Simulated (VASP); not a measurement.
# Bi (P-1) in VASP: electric field gradients with PBEsol

Aim: the electric field gradients of Bi with PBEsol.

All numbers are computed with VASP 6.6.1; they aren't measurements. Logs are shortened: lines on timing, memory, paths and dates and some standing lists are left out, and cuts for length are marked.

### Step 1. The cell of the first run

The typed cell holds 2 atoms: a = 4.539 Å, b = 4.559 Å, c = 11.829 Å, α = 90.21°, β = 90.57°, γ = 120.43°.

### Step 2. Electric field gradients, PBEsol (equal xy, yz and zx shear strains of -1 %)

INCAR

```
SYSTEM = Bi
ALGO = Normal
EDIFF = 1E-8
ENCUT = 520
GGA = PS
ISIF = 2
ISMEAR = -1
LASPH = .TRUE.
LCHARG = .FALSE.
LEFG = .TRUE.
LREAL = .FALSE.
LWAVE = .FALSE.
NBANDS = 22
NELM = 100
PREC = Accurate
SIGMA = 0.03
```

KPOINTS

```
k-points
0
G
  9 9 3
  0 0 0
```

POSCAR

```
Bi
1.0
    4.5390002997     -0.0226950015     -0.0226950015
   -2.2891545977      3.9422370682     -0.0083069471
   -0.0591450000     -0.0591450000     11.8290000000
Bi
2
Direct
    0.3333333333      0.6666666667      0.2500000000
    0.6666666667      0.3333333333      0.7500000000
```

Potentials or basis: VASP PAW PBE potentials, release 64 (Bi_d).

Started as:

```console
$ cat potpaw_PBE.64/Bi_d/POTCAR > POTCAR
$ mpirun -np 1 vasp_std > vasp.out
```

OUTCAR:

```text
SYSTEM = Bi
   EDIFF = 1E-8
   ENCUT = 520
   GGA = PS
   ISIF = 2
   ISMEAR = -1
   LASPH = .TRUE.
   LREAL = .FALSE.
   NELM = 100
   PREC = Accurate

 ion  position               nearest neighbor table
   1  0.333  0.667  0.250-
   2  0.667  0.333  0.750-

  LATTYP: Found a triclinic cell.
 ALAT       =     4.5194664305
 B/A-ratio  =     1.0043472704
 C/A-ratio  =     2.6174097990
 COS(alpha) =     0.0099745013
 COS(beta)  =     0.0136846555
 COS(gamma) =     0.4934979113

  Lattice vectors:

 A1 = (   2.2498457020,   3.9195420667,  -0.0310019486)
 A2 = (   4.5390002997,  -0.0226950015,  -0.0226950015)
 A3 = (   0.0591450000,   0.0591450000, -11.8290000000)

Analysis of symmetry for initial positions (statically):
=====================================================================
 Subroutine PRICEL returns:
 Original cell was already a primitive cell.

 Routine SETGRP: Setting up the symmetry group for a
 triclinic supercell.

 Subroutine GETGRP returns: Found  2 space group operations
 (whereof  2 operations were pure point group operations)
 out of a pool of  2 trial point group operations.

The static configuration has the point symmetry S_2 .

Analysis of symmetry for dynamics (positions and initial velocities):
=====================================================================
 Subroutine PRICEL returns:
 Original cell was already a primitive cell.

 Routine SETGRP: Setting up the symmetry group for a
 triclinic supercell.

 Subroutine GETGRP returns: Found  2 space group operations
 (whereof  2 operations were pure point group operations)
 out of a pool of  2 trial point group operations.

The dynamic configuration has the point symmetry S_2 .

 Subroutine INISYM returns: Found  2 space group operations
 (whereof  2 operations are pure point group operations),
 and found     1 'primitive' translations

----------------------------------------------------------------------------------------

                                     Primitive cell

  volume of cell :     211.0408

  direct lattice vectors                    reciprocal lattice vectors
     4.539000300 -0.022695001 -0.022695001     0.220963118  0.128311219  0.001746372
    -2.289154598  3.942237068 -0.008306947     0.001278433  0.254408127  0.001278433
    -0.059145000 -0.059145000 11.829000000     0.000424835  0.000424835  0.084542248

  length of vectors
     4.539113773  4.558676439 11.829295721     0.255522050  0.254414552  0.084544383

  position of ions in fractional coordinates (direct lattice)
     0.333333333  0.666666667  0.250000000
     0.666666667  0.333333333  0.750000000

  ion indices of the primitive-cell ions
   primitive index   ion index
                 1           1
                 2           2

----------------------------------------------------------------------------------------

 KPOINTS: k-points

Automatic generation of k-mesh.
 Grid dimensions read from file:
 generate k-points for:    9    9    3

 Generating k-lattice:

  Cartesian coordinates                     Fractional coordinates (reciprocal lattice)
     0.024551458  0.014256802  0.000194041     0.111111111  0.000000000  0.000000000
     0.000142048  0.028267570  0.000142048    -0.000000000  0.111111111 -0.000000000
     0.000141612  0.000141612  0.028180749     0.000000000 -0.000000000  0.333333333

  Length of vectors
     0.028391339  0.028268284  0.028181461

  Shift w.r.t. Gamma in fractional coordinates (k-lattice)
     0.000000000  0.000000000  0.000000000

 Subroutine IBZKPT returns following result:
 ===========================================

 Found    122 irreducible k-points:

 Following reciprocal coordinates:
            Coordinates               Weight
  0.000000  0.000000  0.000000      1.000000
  0.111111 -0.000000  0.000000      2.000000
  0.222222 -0.000000 -0.000000      2.000000
  0.333333  0.000000  0.000000      2.000000
  0.444444 -0.000000 -0.000000      2.000000
 -0.000000  0.111111 -0.000000      2.000000
[... 16 lines left out ...]
 -0.111111  0.222222 -0.000000      2.000000
 -0.000000  0.333333 -0.000000      2.000000
 [... further k-points ...]
   k-points           NKPTS =    122   k-points in BZ     NKDIM =    122   number of bands    NBANDS=     22
   number of dos      NEDOS =    301   number of ions     NIONS =      2
   total plane-waves  NPLWV = 116640
   dimension x,y,z NGX =    36 NGY =   36 NGZ =   90
   dimension x,y,z NGXF=    72 NGYF=   72 NGZF=  180
   ions per type =               2
   NGX,Y,Z   is equivalent  to a cutoff of  13.19, 13.13, 12.65 a.u.
   NGXF,Y,Z  is equivalent  to a cutoff of  26.37, 26.26, 25.30 a.u.
 SYSTEM =  Bi
   PREC   = accura    normal or accurate (medium, high low for compatibility)
   ISTART =      0    job   : 0-new  1-cont  2-samecut
   ICHARG =      2    charge: 1-file 2-atom 10-const
   ISPIN  =      1    spin polarized calculation?
   LNONCOLLINEAR =      F non collinear calculations
   LSORBIT =      F    spin-orbit coupling
   LASPH  =      T    aspherical Exc in radial PAW
   ENCUT  =  520.0 eV  38.22 Ry    6.18 a.u.   8.44  8.48 21.99*2*pi/ulx,y,z
   NELM   =    100;   NELMIN=  2; NELMDL= -5     # of ELM steps
   EDIFF  = 0.1E-07   stopping-criterion for ELM
   LREAL  =      F    real-space projection
   EDIFFG = 0.1E-06   stopping-criterion for IOM
   NSW    =      0    number of steps for IOM
   IBRION =     -1    ionic relax: 0-MD 1-quasi-New 2-CG
   NFREE  =      0    steps in history (QN), initial steepest desc. (CG)
   ISIF   =      2    stress and relaxation
   ISYM   =      2    0-nonsym 1-usesym 2-fastsym
   POTIM  = 0.5000    time-step for ionic-motion
   TEBEG  =    0.0;   TEEND  =   0.0 temperature during run
   PSTRESS=    0.0 pullay stress
   NELECT =      30.0000    total number of electrons
   NUPDOWN=      -1.0000    fix difference up-down
   EMIN   =  10.00;   EMAX   =-10.00  energy-range for DOS
   EFERMI =   0.00;   METHOD = LEGACY
   ISMEAR =    -1;   SIGMA  =   0.03  broadening in eV -4-tet -1-fermi 0-gaus
   EFERMI_NEDOS =   21; number of points for ismear=-14 and -15
   IALGO  =     38    algorithm
   IMIX   =      4    mixing-type and parameters
     AMIX     =   0.40;   BMIX     =  1.00
     AMIX_MAG =   1.60;   BMIX_MAG =  1.00
  volume/ion in A,a.u.               =     105.52       712.09
  Fermi-wavevector in a.u.,A,eV,Ry     =   0.854397  1.614576  9.932178  0.729994
  Thomas-Fermi vector in A             =   1.970987
   LORBIT       =      0    0 simple, 1 ext, 2 COOP (PROOUT), +10 PAW based schemes
   GGA     = PS    functional components
   LHFCALC =     F    Hartree Fock is set to
   AEXX    =    0.0000 exact exchange contribution
   IVDW    =     0    specifies the selected vdW correction
   LEPSILON=     F    determine dielectric tensor
   LRPA    =     F    only Hartree local field effects (RPA)
 non-spin polarized calculation
  energy-cutoff  :      520.00
  volume of cell :      211.04
 maximum number of plane-waves:      5739
 NGX is ok and might be reduce to    36

 number of electron      29.9999992 magnetization

 Free energy of the ion-electron system (eV)
  ---------------------------------------------------
  ext. energy  EPLUGINS =         0.00000000
  ---------------------------------------------------
  free energy    TOTEN  =        -3.37986265 eV

  energy without entropy =       -3.35858637  energy(sigma->0) =       -3.36922451

 E-fermi :  -1.1539     XC(G=0):  -5.4264

 val. band max:       -1.1547949436   @ k =   0.4444  -0.3333   0.3333
 cond. band min:      -1.1532138527   @ k =   0.3333   0.0000   0.3333
 fundamental gap:      0.0015810909
 Fermi energy:        -1.1539496170

 k-point     1 :       0.0000    0.0000    0.0000
  band No.  band energies     occupation
      1     -23.9265      2.00000
      2     -23.9264      2.00000
      3     -23.9217      2.00000
      4     -23.9217      2.00000
      5     -23.9197      2.00000
      6     -23.9197      2.00000
[... 14 lines left out ...]
     21       4.5265      0.00000
     22       4.7091      0.00000

 k-point     2 :       0.1111   -0.0000    0.0000
  band No.  band energies     occupation
      1     -23.9261      2.00000
      2     -23.9260      2.00000
      3     -23.9218      2.00000
      4     -23.9218      2.00000
      5     -23.9200      2.00000
      6     -23.9200      2.00000
[... 542 lines left out ...]
 k-point    24 :      -0.0000    0.3333   -0.0000
  band No.  band energies     occupation
      1     -23.9241      2.00000
      2     -23.9241      2.00000
      3     -23.9230      2.00000
      4     -23.9230      2.00000
      5     -23.9207      2.00000
      6     -23.9207      2.00000
[... 14 lines left out ...]
     21       4.3331      0.00000
     22       4.8532      0.00000

 [... further k-points ...]

------------------------ aborting loop because EDIFF is reached ----------------------------------------

  FORCE on cell =-STRESS in cart. coord.  units (eV):
  Direction    XX          YY          ZZ          XY          YZ          ZX
  --------------------------------------------------------------------------------------
  -------------------------------------------------------------------------------------
  Total       -6.7704168     -6.7743478     -0.5311490     -0.0516025      0.0271875      0.0272381
  in kB      -51.3995819    -51.4294249     -4.0323714     -0.3917551      0.2064015      0.2067856
  external PRESSURE =     -35.6204594 kB  Pullay stress =       0.0000000 kB

 VOLUME and BASIS-vectors are now :
 -----------------------------------------------------------------------------
  energy-cutoff  :      520.00
  volume of cell :      211.04
      direct lattice vectors                 reciprocal lattice vectors
     4.539000300 -0.022695001 -0.022695001     0.220963118  0.128311219  0.001746372
    -2.289154598  3.942237068 -0.008306947     0.001278433  0.254408127  0.001278433
    -0.059145000 -0.059145000 11.829000000     0.000424835  0.000424835  0.084542248

 POSITION                                       TOTAL-FORCE (eV/Angst)
 -----------------------------------------------------------------------------------
     -0.02789      2.60581      2.94415        -0.000858      0.000012     -0.000140
      2.21859      1.25459      8.85385         0.000858     -0.000012      0.000140
 -----------------------------------------------------------------------------------
    total drift:                               -0.000000      0.000000      0.000000

  FREE ENERGIE OF THE ION-ELECTRON SYSTEM (eV)
  ---------------------------------------------------
  free  energy   TOTEN  =        -3.3798626462 eV

  energy  without entropy=       -3.3585863652  energy(sigma->0) =       -3.36922451

 Electric field gradients (V/A^2)
---------------------------------------------------------------------
 ion       V_xx      V_yy      V_zz      V_xy      V_xz      V_yz
---------------------------------------------------------------------
   1      62.899    62.752  -125.651    -5.473    -1.056    -1.053
   2      62.899    62.752  -125.651    -5.473    -1.056    -1.053
---------------------------------------------------------------------

 Electric field gradients after diagonalization (V/A^2)
 (convention: |V_zz| > |V_xx| > |V_yy|)
----------------------------------------------------------------------
 ion       V_xx      V_yy      V_zz     asymmetry (V_yy - V_xx)/ V_zz
----------------------------------------------------------------------
   1      68.299    57.364  -125.663       0.087
   2      68.299    57.364  -125.663       0.087
----------------------------------------------------------------------

           NMR quadrupolar parameters

 Cq : quadrupolar parameter    Cq=e*Q*V_zz/h
 eta: asymmetry parameters     (V_yy - V_xx)/ V_zz
 Q  : nuclear electric quadrupole moment in mb (millibarn)
----------------------------------------------------------------------
 ion       Cq(MHz)       eta       Q (mb)
----------------------------------------------------------------------
   1      -0.304       0.087       1.000
   2      -0.304       0.087       1.000
----------------------------------------------------------------------
```

It took 7.1 min on 1 thread of Intel Xeon Platinum 8259CL at 2.50GHz (Skylake/Cascade Lake), shared host; peak memory 0.63 GiB.

What came out:

```yaml
Free_energy: -3.3799 eV
Pressure: -3.6 GPa
Band_gap_on_the_k_mesh: zero (bands 15 and 16 overlap by 2.11 eV)
Largest_electric_field_gradient_by_atom: Bi -125.7 V/Å²
```

Stress tensor (GPa, compression positive):
```
-5.14 -0.04  0.02
-0.04 -5.14  0.02
 0.02  0.02 -0.40
```

Electric field gradients, principal values (V/Å²):
| atom | least | middle | greatest (by size) |
| --- | --- | --- | --- |
| 1 Bi | 57.364 | 68.299 | -125.663 |
| 2 Bi | 57.364 | 68.299 | -125.663 |

Caveat: the cell differs from its parent crystal (equal xy, yz and zx shear strains of -1 %); the cell stands under tension; without QUAD_EFG the Cq values of the log hold for a quadrupole moment of 1 mb, not for the nuclei; the PAW data sets were made with another functional, which shifts forces and pressure a little; spin-orbit coupling is left out, which moves the levels of the heavy elements.
